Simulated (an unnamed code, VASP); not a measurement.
## Li2O: VASP beside the unnamed code

```
CELL_PARAMETERS angstrom
-1.81942 1.81942 2.51658
1.81942 -1.81942 2.51658
1.81942 1.81942 -2.51658
ATOMIC_POSITIONS crystal
Li 0.50000 0.00000 0.50000
Li 0.00000 0.50000 0.50000
O 0.00000 0.00000 0.00000
```

Alike in both runs: functional PBE; k mesh 5 × 5 × 5; occupations gaussian, width 0.15 eV; no spin polarisation.

The unnamed code relaxed the structure, and its values are those at the end. VASP's run is a single point on that final structure, the one shown.

|  | VASP | unnamed code |
| --- | --- | --- |
| version | VASP 6.6.1 | unnamed code |
| potentials or method | VASP PAW PBE potentials, release 64 (Li_sv, O), cutoff 750 eV | scalar-relativistic, plane waves, PAW |
| valence electrons in the cell | 12 | 12 |

VASP gave:

* gap on the k mesh at the Fermi level (eV): 2.60
* least direct gap on the mesh (eV): 2.60
* pressure (GPa): 0.1

Question: Estimate the unnamed code's values.

Answer: gap on the k mesh at the Fermi level (eV): 2.59; least direct gap on the mesh (eV): 2.59; pressure (GPa): 0.1.

The k mesh is coarse, so the values compare programs but aren't converged.

Run times:

|  | VASP | unnamed code |
| --- | --- | --- |
| wall time | not given | 3.6 s |
| run on | 1 core | 1 thread |
| processor | Intel Xeon 8259CL | Arm Neoverse V2 |
| launch command | `mpirun -np 1 vasp_std > vasp.out` | `dft run input.yaml --threads 1 --pin off --max-ram 2560MiB --backend cpu --events-out ev --progress --plain --runs-dir out` |

Each time is that of a single run on a host shared with other jobs, which can slow it. The unnamed code's time covers its whole relaxation, of 7 steps. The unnamed code was a development build.
